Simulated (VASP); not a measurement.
# CdSiN2 (R3m) in VASP: settings compared

CdSiN2 is run at these levels: PBE, r2SCAN; tasks: single point.

All numbers are computed with VASP 6.6.1; they aren't measurements. Logs are shortened: lines on timing, memory, paths and dates and some standing lists are left out, and cuts for length are marked.

## (1) The cell of the first run

It takes space group R3m (No. 160, trigonal). The conventional cell has a = 3.128 Å, b = 3.128 Å, c = 17.175 Å, α = 90.00°, β = 90.00°, γ = 120.00°. Within 2.8 Å of Cd (site symmetry 3m) lie 4 N at 2.15 to 2.30 Å. Si (site symmetry 3m) has 4 N at 1.62 to 1.92 Å within 2.2 Å. Within 2.2 Å of N (site symmetry 3m) lie 1 Si at 1.62 Å and 3 Cd at 2.15 Å. N (site symmetry 3m) has 3 Si at 1.92 Å and 1 Cd at 2.30 Å within 2.5 Å.

## (2) Single point, PBE

Input file INCAR:

```
SYSTEM = CdSiN2
PREC = Accurate ; ENCUT = 520
EDIFF = 1E-7 ; ISMEAR = -1
SIGMA = 0.02 ; LREAL = .False.
LASPH = .True. ; NELM = 100
ALGO = Normal ; ISIF = 2
LWAVE = .False. ; LCHARG = .True.
GGA = PE ; LELF = .True.
LVHAR = .True. ; NBANDS = 21
```

Input file KPOINTS:

```
regular mesh
0
Gamma
  10 10 10
  0 0 0
```

Input file POSCAR:

```
CdSiN2
1.0
    1.5639065609      0.9029218739      5.7250019171
   -1.5639065609      0.9029218739      5.7250019171
    0.0000000000     -1.8058437479      5.7250019171
Cd Si N
1 1 2
Direct
    0.9967035430     -0.0032964570     -0.0032964570
    0.4923137606      0.4923137606      0.4923137606
    0.3979882779      0.3979882779      0.3979882779
    0.8629944185      0.8629944185      0.8629944185
```

Potentials or basis: VASP PAW PBE potentials, release 64 (Cd, Si, N).

On the command line:

```sh
$ cat potpaw_PBE.64/Cd/POTCAR potpaw_PBE.64/Si/POTCAR potpaw_PBE.64/N/POTCAR > POTCAR
$ mpirun -np 1 vasp_std > vasp.out
```

OUTCAR:

```text
SYSTEM = CdSiN2
   PREC = Accurate
   ENCUT = 520
   EDIFF = 1E-7
   ISMEAR = -1
   LREAL = .False.
   LASPH = .True.
   NELM = 100
   ISIF = 2
   GGA = PE

 ion  position               nearest neighbor table
   1  0.997  0.997  0.997-   3 2.15   3 2.15   3 2.15   4 2.30   2 3.32   2 3.32   2 3.32   2 3.45
                             2 3.45   2 3.45
   2  0.492  0.492  0.492-   3 1.62   4 1.92   4 1.92   4 1.92   1 3.32   1 3.32   1 3.32   1 3.45
                             1 3.45   1 3.45
   3  0.398  0.398  0.398-   2 1.62   1 2.15   1 2.15   1 2.15
   4  0.863  0.863  0.863-   2 1.92   2 1.92   2 1.92   1 2.30

  LATTYP: Found a trigonal (rhomboedric) cell.
 ALAT       =     6.0030591029
 COS(alpha) =     0.8642604639

  Lattice vectors:

 A1 = (   1.5639065609,   0.9029218739,   5.7250019171)
 A2 = (  -1.5639065609,   0.9029218739,   5.7250019171)
 A3 = (   0.0000000000,  -1.8058437479,   5.7250019171)

Analysis of symmetry for initial positions (statically):
=====================================================================
 Subroutine PRICEL returns:
 Original cell was already a primitive cell.

 Routine SETGRP: Setting up the symmetry group for a
 trigonal (rhombohedral) supercell.

 Subroutine GETGRP returns: Found  6 space group operations
 (whereof  6 operations were pure point group operations)
 out of a pool of 12 trial point group operations.

The static configuration has the point symmetry C_3v.

Analysis of symmetry for dynamics (positions and initial velocities):
=====================================================================
 Subroutine PRICEL returns:
 Original cell was already a primitive cell.

 Routine SETGRP: Setting up the symmetry group for a
 trigonal (rhombohedral) supercell.

 Subroutine GETGRP returns: Found  6 space group operations
 (whereof  6 operations were pure point group operations)
 out of a pool of 12 trial point group operations.

The dynamic configuration has the point symmetry C_3v.

 Subroutine INISYM returns: Found  6 space group operations
 (whereof  6 operations are pure point group operations),
 and found     1 'primitive' translations

----------------------------------------------------------------------------------------

                                     Primitive cell

  volume of cell :      48.5052

  direct lattice vectors                    reciprocal lattice vectors
     1.563906561  0.902921874  5.725001917     0.319712195  0.184585922  0.058224144
    -1.563906561  0.902921874  5.725001917    -0.319712195  0.184585922  0.058224144
     0.000000000 -1.805843748  5.725001917     0.000000000 -0.369171844  0.058224144

  length of vectors
     6.003059103  6.003059103  6.003059103     0.373735068  0.373735068  0.373735068

  position of ions in fractional coordinates (direct lattice)
     0.996703543  0.996703543  0.996703543
     0.492313761  0.492313761  0.492313761
     0.397988278  0.397988278  0.397988278
     0.862994419  0.862994419  0.862994419

  ion indices of the primitive-cell ions
   primitive index   ion index
                 1           1
                 2           2
                 3           3
                 4           4

----------------------------------------------------------------------------------------

 KPOINTS: regular mesh

Automatic generation of k-mesh.
 Grid dimensions read from file:
 generate k-points for:   10   10   10

 Generating k-lattice:

  Cartesian coordinates                     Fractional coordinates (reciprocal lattice)
     0.031971220  0.018458592  0.005822414     0.100000000 -0.000000000  0.000000000
    -0.031971220  0.018458592  0.005822414    -0.000000000  0.100000000  0.000000000
     0.000000000 -0.036917184  0.005822414     0.000000000  0.000000000  0.100000000

  Length of vectors
     0.037373507  0.037373507  0.037373507

  Shift w.r.t. Gamma in fractional coordinates (k-lattice)
     0.000000000  0.000000000  0.000000000

 Subroutine IBZKPT returns following result:
 ===========================================

 Found    116 irreducible k-points:

 Following reciprocal coordinates:
            Coordinates               Weight
  0.000000  0.000000  0.000000      1.000000
  0.100000  0.000000  0.000000      6.000000
  0.200000  0.000000  0.000000      6.000000
  0.300000 -0.000000  0.000000      6.000000
  0.400000 -0.000000  0.000000      6.000000
  0.500000 -0.000000 -0.000000      3.000000
[... 16 lines left out ...]
  0.300000  0.300000  0.000000      6.000000
  0.400000  0.300000  0.000000     12.000000
 [... further k-points ...]
   k-points           NKPTS =    116   k-points in BZ     NKDIM =    116   number of bands    NBANDS=     21
   number of dos      NEDOS =    301   number of ions     NIONS =      4
   total plane-waves  NPLWV = 110592
   dimension x,y,z NGX =    48 NGY =   48 NGZ =   48
   dimension x,y,z NGXF=    96 NGYF=   96 NGZF=   96
   ions per type =               1   1   2
   NGX,Y,Z   is equivalent  to a cutoff of  13.29, 13.29, 13.29 a.u.
   NGXF,Y,Z  is equivalent  to a cutoff of  26.59, 26.59, 26.59 a.u.
 SYSTEM =  CdSiN2
   PREC   = accura    normal or accurate (medium, high low for compatibility)
   ISTART =      0    job   : 0-new  1-cont  2-samecut
   ICHARG =      2    charge: 1-file 2-atom 10-const
   ISPIN  =      1    spin polarized calculation?
   LNONCOLLINEAR =      F non collinear calculations
   LSORBIT =      F    spin-orbit coupling
   LASPH  =      T    aspherical Exc in radial PAW
   ENCUT  =  520.0 eV  38.22 Ry    6.18 a.u.  11.16 11.16 11.16*2*pi/ulx,y,z
   NELM   =    100;   NELMIN=  2; NELMDL= -5     # of ELM steps
   EDIFF  = 0.1E-06   stopping-criterion for ELM
   LREAL  =      F    real-space projection
   EDIFFG = 0.1E-05   stopping-criterion for IOM
   NSW    =      0    number of steps for IOM
   IBRION =     -1    ionic relax: 0-MD 1-quasi-New 2-CG
   NFREE  =      0    steps in history (QN), initial steepest desc. (CG)
   ISIF   =      2    stress and relaxation
   ISYM   =      2    0-nonsym 1-usesym 2-fastsym
   POTIM  = 0.5000    time-step for ionic-motion
   TEBEG  =    0.0;   TEEND  =   0.0 temperature during run
   PSTRESS=    0.0 pullay stress
   NELECT =      26.0000    total number of electrons
   NUPDOWN=      -1.0000    fix difference up-down
   EMIN   =  10.00;   EMAX   =-10.00  energy-range for DOS
   EFERMI =   0.00;   METHOD = LEGACY
   ISMEAR =    -1;   SIGMA  =   0.02  broadening in eV -4-tet -1-fermi 0-gaus
   EFERMI_NEDOS =   21; number of points for ismear=-14 and -15
   IALGO  =     38    algorithm
   IMIX   =      4    mixing-type and parameters
     AMIX     =   0.40;   BMIX     =  1.00
     AMIX_MAG =   1.60;   BMIX_MAG =  1.00
  volume/ion in A,a.u.               =      12.13        81.83
  Fermi-wavevector in a.u.,A,eV,Ry     =   1.329852  2.513056 24.061991  1.768506
  Thomas-Fermi vector in A             =   2.458983
   LORBIT       =      0    0 simple, 1 ext, 2 COOP (PROOUT), +10 PAW based schemes
   GGA     = PE    functional components
   LHFCALC =     F    Hartree Fock is set to
   AEXX    =    0.0000 exact exchange contribution
   IVDW    =     0    specifies the selected vdW correction
   LEPSILON=     F    determine dielectric tensor
   LRPA    =     F    only Hartree local field effects (RPA)
 non-spin polarized calculation
  energy-cutoff  :      520.00
  volume of cell :       48.51
 maximum number of plane-waves:      1326
 NGX is ok and might be reduce to    48
   NGX = 23   NGY = 23   NGZ = 23

 number of electron      26.0000000 magnetization

 Free energy of the ion-electron system (eV)
  ---------------------------------------------------
  ext. energy  EPLUGINS =         0.00000000
  ---------------------------------------------------
  free energy    TOTEN  =       -23.06616640 eV

  energy without entropy =      -23.06578107  energy(sigma->0) =      -23.06597373

 E-fermi :   5.8553     XC(G=0): -11.2930

 val. band max:        5.8380474253   @ k =   0.0000   0.0000   0.0000
 cond. band min:       6.0514245127   @ k =   0.2000   0.2000   0.2000
 fundamental gap:      0.2133770874
 Fermi energy:         5.8552740395

 k-point     1 :       0.0000    0.0000    0.0000
  band No.  band energies     occupation
      1     -12.2505      2.00000
      2      -9.0454      2.00000
      3      -3.2029      2.00000
      4      -2.7093      2.00000
      5      -2.7093      2.00000
      6      -2.0079      2.00000
[... 13 lines left out ...]
     20      18.1903      0.00000
     21      18.1903      0.00000

 k-point     2 :       0.1000    0.0000    0.0000
  band No.  band energies     occupation
      1     -12.1212      2.00000
      2      -8.9983      2.00000
      3      -3.1089      2.00000
      4      -2.7283      2.00000
      5      -2.6407      2.00000
      6      -2.0722      2.00000
[... 13 lines left out ...]
     20      17.4279      0.00000
     21      18.0468      0.00000

 k-point     3 :       0.2000    0.0000    0.0000
  band No.  band energies     occupation
      1     -11.7499      2.00000
      2      -8.8828      2.00000
      3      -3.0710      2.00000
      4      -2.5870      2.00000
      5      -2.4806      2.00000
      6      -2.2828      2.00000
[... 13 lines left out ...]
     20      16.4956      0.00000
     21      17.8508      0.00000
[... 457 lines left out ...]
 k-point    23 :       0.3000    0.3000    0.0000
  band No.  band energies     occupation
      1     -11.1878      2.00000
      2      -8.7810      2.00000
      3      -3.2260      2.00000
      4      -2.8368      2.00000
      5      -2.3881      2.00000
      6      -2.3642      2.00000
[... 13 lines left out ...]
     20      16.2697      0.00000
     21      17.1233      0.00000

 k-point    24 :       0.4000    0.3000    0.0000
  band No.  band energies     occupation
      1     -10.8156      2.00000
      2      -8.7381      2.00000
      3      -3.3590      2.00000
      4      -2.9375      2.00000
      5      -2.4936      2.00000
      6      -2.2633      2.00000
[... 13 lines left out ...]
     20      16.1293      0.00000
     21      17.1486      0.00000

 [... further k-points ...]
[... 5 lines left out ...]
  --------------------------------------------------------------------------------------
  -------------------------------------------------------------------------------------
  Total        1.5867851      1.5867851      1.9627499      0.0000000     -0.0000000      0.0000000
  in kB       52.4132185     52.4132185     64.8317407      0.0000000     -0.0000000      0.0000000
  external PRESSURE =      56.5527259 kB  Pullay stress =       0.0000000 kB

 VOLUME and BASIS-vectors are now :
 -----------------------------------------------------------------------------
  energy-cutoff  :      520.00
  volume of cell :       48.51
      direct lattice vectors                 reciprocal lattice vectors
     1.563906561  0.902921874  5.725001917     0.319712195  0.184585922  0.058224144
    -1.563906561  0.902921874  5.725001917    -0.319712195  0.184585922  0.058224144
     0.000000000 -1.805843748  5.725001917     0.000000000 -0.369171844  0.058224144

 POSITION                                       TOTAL-FORCE (eV/Angst)
 -----------------------------------------------------------------------------------
      0.00000     -0.00000     17.11839         0.000000      0.000000     -0.263243
      0.00000     -0.00000      8.45549         0.000000     -0.000000      0.359189
      0.00000     -0.00000      6.83545         0.000000      0.000000     -0.133042
      0.00000     -0.00000     14.82193         0.000000     -0.000000      0.037097
 -----------------------------------------------------------------------------------
    total drift:                                0.000000      0.000000     -0.000801

  FREE ENERGIE OF THE ION-ELECTRON SYSTEM (eV)
  ---------------------------------------------------
  free  energy   TOTEN  =       -23.0661663965 eV

  energy  without entropy=      -23.0657810730  energy(sigma->0) =      -23.06597373
```

Run time: 6.9 min. Hardware: 1 thread of AMD EPYC 9R45 (Zen 5), shared host; peak memory 0.34 GiB.

Results:

```yaml
Free_energy: -23.0662 eV
Pressure: 5.7 GPa
Largest_force: 0.359 eV/Å
Band_gap_on_the_k_mesh: zero (band 13 reaches 5.84 eV, above the bottom of band 14 at 5.83 eV)
```

Forces in eV/Å, atoms in the order of the input:
```
Cd   0.000  0.000 -0.263
Si   0.000  0.000  0.359
N    0.000  0.000 -0.133
N    0.000  0.000  0.037
```

Stress tensor (GPa, compression positive):
```
5.24 0.00 0.00
0.00 5.24 0.00
0.00 0.00 6.48
```

[end of part 1 of 2]
